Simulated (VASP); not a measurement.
# ZrTi2B3 (I4/mmm) in VASP: single point with PBE

Aim: the single point of ZrTi2B3 with PBE.

Everything below comes from runs of VASP 6.6.1. Logs are shortened: lines on timing, memory, paths and dates and some standing lists are left out, and cuts for length are marked.

### 1 The cell of the first run

The structure is tetragonal, space group I4/mmm (No. 139). Conventional cell: a = 4.859 Å, b = 4.859 Å, c = 7.803 Å, α = 90.00°, β = 90.00°, γ = 90.00°. Within 3.1 Å of Zr (site symmetry 4/mmm) lie 2 B at 2.33 Å and 4 Ti at 2.43 Å. Ti (site symmetry mmm) has 2 Zr at 2.43 Å and 6 B at 2.43 to 2.89 Å within 3.2 Å. B (site symmetry 4mm) has 1 B at 1.57 Å within 2.1 Å. B (site symmetry 4/mmm) has 2 B at 1.57 Å within 2.1 Å.

The cell was generated, and may not be a known phase.

### 2 Single point, PBE

Input file INCAR:

```
SYSTEM = ZrTi2B3
PREC = Accurate ; ENCUT = 500
EDIFF = 1E-6 ; ISMEAR = 0
SIGMA = 0.2 ; LREAL = .FALSE.
LASPH = .TRUE. ; NELM = 120
ALGO = Normal ; ISIF = 2
LWAVE = .FALSE. ; LCHARG = .FALSE.
GGA = PE ; NBANDS = 32
GGA_COMPAT = .FALSE.
```

Input file KPOINTS:

```
Automatic mesh
0
G
  5 5 5
  0 0 0
```

Input file POSCAR:

```
ZrTi2B3
1.0
   -2.4296398655      2.4296398655      3.9014962520
    2.4296398655     -2.4296398655      3.9014962520
    2.4296398655      2.4296398655     -3.9014962520
Zr Ti B
1 2 3
Direct
    0.0000000000      0.0000000000      0.0000000000
    0.5000000000      0.0000000000      0.5000000000
    0.0000000000      0.5000000000      0.5000000000
    0.2983257558      0.2983257558      0.0000000000
    0.7016742442      0.7016742442      0.0000000000
    0.5000000000      0.5000000000      0.0000000000
```

Potentials or basis: VASP PAW PBE potentials, release 64 (Zr_sv, Ti_sv, B).

The run is started by

```sh
$ cat potpaw_PBE.64/Zr_sv/POTCAR potpaw_PBE.64/Ti_sv/POTCAR potpaw_PBE.64/B/POTCAR > POTCAR
$ mpirun -np 1 vasp_std > vasp.out
```

OUTCAR:

```text
SYSTEM = ZrTi2B3
   PREC = Accurate
   ENCUT = 500
   EDIFF = 1E-6
   ISMEAR = 0
   LREAL = .FALSE.
   LASPH = .TRUE.
   NELM = 120
   ISIF = 2
   GGA = PE

 ion  position               nearest neighbor table
   1  0.000  0.000  0.000-   4 2.33   5 2.33   2 2.43   3 2.43   3 2.43   2 2.43
   2  0.500  0.000  0.500-   1 2.43   6 2.43   6 2.43   1 2.43
   3  0.000  0.500  0.500-   1 2.43   6 2.43   1 2.43   6 2.43
   4  0.298  0.298  0.000-   6 1.57   1 2.33
   5  0.702  0.702  0.000-   6 1.57   1 2.33
   6  0.500  0.500  0.000-   4 1.57   5 1.57   2 2.43   3 2.43   2 2.43   3 2.43

  LATTYP: Found a body centered tetragonal cell.
 ALAT       =     4.8592797310
 C/A-ratio  =     1.6057919972

  Lattice vectors:

 A1 = (  -2.4296398655,   2.4296398655,   3.9014962520)
 A2 = (   2.4296398655,  -2.4296398655,   3.9014962520)
 A3 = (   2.4296398655,   2.4296398655,  -3.9014962520)

Analysis of symmetry for initial positions (statically):
=====================================================================
 Subroutine PRICEL returns:
 Original cell was already a primitive cell.

 Routine SETGRP: Setting up the symmetry group for a
 body centered tetragonal supercell.

 Subroutine GETGRP returns: Found 16 space group operations
 (whereof 16 operations were pure point group operations)
 out of a pool of 16 trial point group operations.

The static configuration has the point symmetry D_4h.

Analysis of symmetry for dynamics (positions and initial velocities):
=====================================================================
 Subroutine PRICEL returns:
 Original cell was already a primitive cell.

 Routine SETGRP: Setting up the symmetry group for a
 body centered tetragonal supercell.

 Subroutine GETGRP returns: Found 16 space group operations
 (whereof 16 operations were pure point group operations)
 out of a pool of 16 trial point group operations.

The dynamic configuration has the point symmetry D_4h.

 Subroutine INISYM returns: Found 16 space group operations
 (whereof 16 operations are pure point group operations),
 and found     1 'primitive' translations

----------------------------------------------------------------------------------------

                                     Primitive cell

  volume of cell :      92.1245

  direct lattice vectors                    reciprocal lattice vectors
    -2.429639865  2.429639865  3.901496252     0.000000000  0.205791816  0.128155961
     2.429639865 -2.429639865  3.901496252     0.205791816  0.000000000  0.128155961
     2.429639865  2.429639865 -3.901496252     0.205791816  0.205791816  0.000000000

  length of vectors
     5.198843406  5.198843406  5.198843406     0.242433953  0.242433953  0.291033577

  position of ions in fractional coordinates (direct lattice)
     0.000000000  0.000000000  0.000000000
     0.500000000  0.000000000  0.500000000
     0.000000000  0.500000000  0.500000000
     0.298325756  0.298325756  0.000000000
     0.701674244  0.701674244  0.000000000
     0.500000000  0.500000000  0.000000000

  ion indices of the primitive-cell ions
   primitive index   ion index
                 1           1
                 2           2
                 3           3
                 4           4
                 5           5
                 6           6

----------------------------------------------------------------------------------------

 KPOINTS: Automatic mesh

Automatic generation of k-mesh.
 Grid dimensions read from file:
 generate k-points for:    5    5    5

 Generating k-lattice:

  Cartesian coordinates                     Fractional coordinates (reciprocal lattice)
     0.000000000  0.041158363  0.025631192     0.200000000 -0.000000000  0.000000000
     0.041158363  0.000000000  0.025631192    -0.000000000  0.200000000  0.000000000
     0.041158363  0.041158363  0.000000000     0.000000000  0.000000000  0.200000000

  Length of vectors
     0.048486791  0.048486791  0.058206715

  Shift w.r.t. Gamma in fractional coordinates (k-lattice)
     0.000000000  0.000000000  0.000000000

 Subroutine IBZKPT returns following result:
 ===========================================

 Found     18 irreducible k-points:

 Following reciprocal coordinates:
            Coordinates               Weight
  0.000000  0.000000  0.000000      1.000000
  0.200000 -0.000000  0.000000      8.000000
  0.400000 -0.000000  0.000000      8.000000
  0.200000  0.200000  0.000000      8.000000
  0.400000  0.200000  0.000000     16.000000
 -0.400000  0.200000  0.000000     16.000000
[... 10 lines left out ...]
 -0.400000  0.400000  0.400000      4.000000
 -0.400000 -0.400000  0.400000      2.000000
   k-points           NKPTS =     18   k-points in BZ     NKDIM =     18   number of bands    NBANDS=     32
   number of dos      NEDOS =    301   number of ions     NIONS =      6
   total plane-waves  NPLWV =  64000
   dimension x,y,z NGX =    40 NGY =   40 NGZ =   40
   dimension x,y,z NGXF=    80 NGYF=   80 NGZF=   80
   ions per type =               1   2   3
   NGX,Y,Z   is equivalent  to a cutoff of  12.79, 12.79, 12.79 a.u.
   NGXF,Y,Z  is equivalent  to a cutoff of  25.58, 25.58, 25.58 a.u.
 SYSTEM =  ZrTi2B3
   PREC   = accura    normal or accurate (medium, high low for compatibility)
   ISTART =      0    job   : 0-new  1-cont  2-samecut
   ICHARG =      2    charge: 1-file 2-atom 10-const
   ISPIN  =      1    spin polarized calculation?
   LNONCOLLINEAR =      F non collinear calculations
   LSORBIT =      F    spin-orbit coupling
   LASPH  =      T    aspherical Exc in radial PAW
   ENCUT  =  500.0 eV  36.75 Ry    6.06 a.u.   9.48  9.48  9.48*2*pi/ulx,y,z
   NELM   =    120;   NELMIN=  2; NELMDL= -5     # of ELM steps
   EDIFF  = 0.1E-05   stopping-criterion for ELM
   LREAL  =      F    real-space projection
   EDIFFG = 0.1E-04   stopping-criterion for IOM
   NSW    =      0    number of steps for IOM
   IBRION =     -1    ionic relax: 0-MD 1-quasi-New 2-CG
   NFREE  =      0    steps in history (QN), initial steepest desc. (CG)
   ISIF   =      2    stress and relaxation
   ISYM   =      2    0-nonsym 1-usesym 2-fastsym
   POTIM  = 0.5000    time-step for ionic-motion
   TEBEG  =    0.0;   TEEND  =   0.0 temperature during run
   PSTRESS=    0.0 pullay stress
   NELECT =      45.0000    total number of electrons
   NUPDOWN=      -1.0000    fix difference up-down
   EMIN   =  10.00;   EMAX   =-10.00  energy-range for DOS
   EFERMI =   0.00;   METHOD = LEGACY
   ISMEAR =     0;   SIGMA  =   0.20  broadening in eV -4-tet -1-fermi 0-gaus
   EFERMI_NEDOS =   21; number of points for ismear=-14 and -15
   IALGO  =     38    algorithm
   IMIX   =      4    mixing-type and parameters
     AMIX     =   0.40;   BMIX     =  1.00
     AMIX_MAG =   1.60;   BMIX_MAG =  1.00
  volume/ion in A,a.u.               =      15.35       103.61
  Fermi-wavevector in a.u.,A,eV,Ry     =   1.289300  2.436424 22.616892  1.662295
  Thomas-Fermi vector in A             =   2.421201
   LORBIT       =      0    0 simple, 1 ext, 2 COOP (PROOUT), +10 PAW based schemes
   GGA     = PE    functional components
   LHFCALC =     F    Hartree Fock is set to
   AEXX    =    0.0000 exact exchange contribution
   IVDW    =     0    specifies the selected vdW correction
   LEPSILON=     F    determine dielectric tensor
   LRPA    =     F    only Hartree local field effects (RPA)
 non-spin polarized calculation
 Gauss-broadening in eV      SIGMA  =   0.20
  energy-cutoff  :      500.00
  volume of cell :       92.12
 maximum number of plane-waves:      2355
 NGX is ok and might be reduce to    40

 number of electron      45.0000010 magnetization

 Free energy of the ion-electron system (eV)
  ---------------------------------------------------
  ext. energy  EPLUGINS =         0.00000000
  ---------------------------------------------------
  free energy    TOTEN  =       -38.11448203 eV

  energy without entropy =      -38.00035986  energy(sigma->0) =      -38.05742094

 E-fermi :   6.2510     XC(G=0): -10.6273

 val. band max:        6.2321222433   @ k =   0.2000   0.2000   0.0000
 cond. band min:       6.2813002791   @ k =  -0.2000  -0.4000   0.2000
 fundamental gap:      0.0491780359
 Fermi energy:         6.2509869255

 k-point     1 :       0.0000    0.0000    0.0000
  band No.  band energies     occupation
      1     -50.8462      2.00000
      2     -50.8265      2.00000
      3     -41.6091      2.00000
      4     -27.3705      2.00000
      5     -27.3705      2.00000
      6     -27.2019      2.00000
[... 24 lines left out ...]
     31       9.6896      0.00000
     32      10.0127      0.00000

 k-point     2 :       0.2000   -0.0000    0.0000
  band No.  band energies     occupation
      1     -50.8440      2.00000
      2     -50.8280      2.00000
      3     -41.6158      2.00000
      4     -27.3672      2.00000
      5     -27.3050      2.00000
      6     -27.2012      2.00000
[... 24 lines left out ...]
     31       9.5882      0.00000
     32      10.0592      0.00000

 k-point     3 :       0.4000   -0.0000    0.0000
  band No.  band energies     occupation
      1     -50.8386      2.00000
      2     -50.8321      2.00000
      3     -41.6267      2.00000
      4     -27.3616      2.00000
      5     -27.2000      2.00000
      6     -27.1976      2.00000
[... 24 lines left out ...]
     31       9.0564      0.00000
     32       9.4418      0.00000

 k-point     4 :       0.2000    0.2000    0.0000
  band No.  band energies     occupation
      1     -50.8419      2.00000
      2     -50.8292      2.00000
      3     -41.6225      2.00000
      4     -27.3045      2.00000
      5     -27.3000      2.00000
      6     -27.2031      2.00000
[... 24 lines left out ...]
     31       9.5680      0.00000
     32       9.8608      0.00000

 k-point     5 :       0.4000    0.2000    0.0000
  band No.  band energies     occupation
      1     -50.8373      2.00000
      2     -50.8326      2.00000
      3     -41.6334      2.00000
      4     -27.2974      2.00000
      5     -27.2032      2.00000
      6     -27.1937      2.00000
[... 374 lines left out ...]
     31       9.4716      0.00000
     32       9.6717      0.00000

 k-point    16 :      -0.2000   -0.2000    0.2000
  band No.  band energies     occupation
      1     -50.8460      2.00000
      2     -50.8267      2.00000
      3     -41.6090      2.00000
      4     -27.3709      2.00000
      5     -27.3709      2.00000
      6     -27.2073      2.00000
[... 24 lines left out ...]
     31       9.4891      0.00000
     32       9.4993      0.00000

 k-point    17 :      -0.4000    0.4000    0.4000
  band No.  band energies     occupation
      1     -50.8433      2.00000
      2     -50.8286      2.00000
      3     -41.6157      2.00000
      4     -27.3679      2.00000
      5     -27.3058      2.00000
      6     -27.2150      2.00000
[... 24 lines left out ...]
     31       9.7224      0.00000
     32       9.7646      0.00000

 k-point    18 :      -0.4000   -0.4000    0.4000
  band No.  band energies     occupation
      1     -50.8456      2.00000
      2     -50.8271      2.00000
      3     -41.6090      2.00000
      4     -27.3714      2.00000
      5     -27.3714      2.00000
      6     -27.2159      2.00000
[... 24 lines left out ...]
     31       9.6806      0.00000
     32       9.9566      0.00000

------------------------ aborting loop because EDIFF is reached ----------------------------------------

  FORCE on cell =-STRESS in cart. coord.  units (eV):
  Direction    XX          YY          ZZ          XY          YZ          ZX
  --------------------------------------------------------------------------------------
  -------------------------------------------------------------------------------------
  Total        0.2122943      0.2122943     -0.0091119      0.0000000     -0.0000000      0.0000000
  in kB        3.6921047      3.6921047     -0.1584692      0.0000000     -0.0000000      0.0000000
  external PRESSURE =       2.4085801 kB  Pullay stress =       0.0000000 kB

 VOLUME and BASIS-vectors are now :
 -----------------------------------------------------------------------------
  energy-cutoff  :      500.00
  volume of cell :       92.12
      direct lattice vectors                 reciprocal lattice vectors
    -2.429639865  2.429639865  3.901496252     0.000000000  0.205791816  0.128155961
     2.429639865 -2.429639865  3.901496252     0.205791816  0.000000000  0.128155961
     2.429639865  2.429639865 -3.901496252     0.205791816  0.205791816  0.000000000

 POSITION                                       TOTAL-FORCE (eV/Angst)
 -----------------------------------------------------------------------------------
      0.00000      0.00000      0.00000         0.000000      0.000000     -0.000000
      0.00000      2.42964      0.00000         0.000000      0.000000     -0.000000
      2.42964      0.00000      0.00000         0.000000      0.000000     -0.000000
      0.00000      0.00000      2.32783         0.000000      0.000000     -0.010423
      0.00000      0.00000      5.47516        -0.000000     -0.000000      0.010423
      0.00000      0.00000      3.90150         0.000000      0.000000     -0.000000
 -----------------------------------------------------------------------------------
    total drift:                               -0.000000     -0.000000      0.000000

  FREE ENERGIE OF THE ION-ELECTRON SYSTEM (eV)
  ---------------------------------------------------
  free  energy   TOTEN  =       -38.1144820284 eV

  energy  without entropy=      -38.0003598587  energy(sigma->0) =      -38.05742094
```

Run time: 84 s. Hardware: 1 thread of Intel Xeon (Emerald Rapids), shared host; peak memory 0.26 GiB.

What came out:

```
Free energy            : -38.1145 eV
Pressure               : 0.2 GPa
Largest force          : 0.010 eV/Å
Band gap on the k mesh : zero (an odd number of electrons rules out a gap without spin polarisation)
```

Forces on the atoms (eV/Å):
```
Zr   0.000  0.000  0.000
Ti   0.000  0.000  0.000
Ti   0.000  0.000  0.000
B    0.000  0.000 -0.010
B    0.000  0.000  0.010
B    0.000  0.000  0.000
```

Stress tensor (GPa, compression positive):
```
 0.37  0.00  0.00
 0.00  0.37  0.00
 0.00  0.00 -0.02
```

Caveat: an odd number of electrons without spin polarisation forces a metal; a magnetic or distorted state may lie lower.

The gap in the log of VASP goes by the Fermi energy; the results here count the filled bands.